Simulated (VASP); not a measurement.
Na3Cu, 4 atoms in the cell. The cell holds a slab with vacuum, 4 atoms: a = 3.609 Å, b = 3.609 Å, c = 24.894 Å, α = 90.00°, β = 90.00°, γ = 109.47°. 

- Program: VASP 6.6.1
- Task: single point
- Functional: PBEsol
- Potentials or basis: VASP PAW PBE potentials, release 64 (Na_pv, Cu)
- Cutoff: 520 eV
- k mesh: 9 × 9 × 1
- Occupations: gaussian, width 0.1 eV
- Spin: no spin polarisation
- Dipole correction: yes
- Further INCAR settings: ALGO = Normal; EDIFF = 1e-06; NBANDS = 24; NELMDL = -8

Potentials or basis: VASP PAW PBE potentials, release 64 (Na_pv, Cu).

The run is started by

```console
$ cat potpaw_PBE.64/Na_pv/POTCAR potpaw_PBE.64/Cu/POTCAR > POTCAR
$ mpirun -np 1 vasp_std > vasp.out
```

Hardware: 1 thread of Intel Xeon 8259CL, on a shared host.

Task: Estimate the wall time of this run.

Result: It took 9.4 min on 1 thread of Intel Xeon 8259CL (shared host), peak memory 0.48 GiB. Counts: scf iterations 26, k points 25.
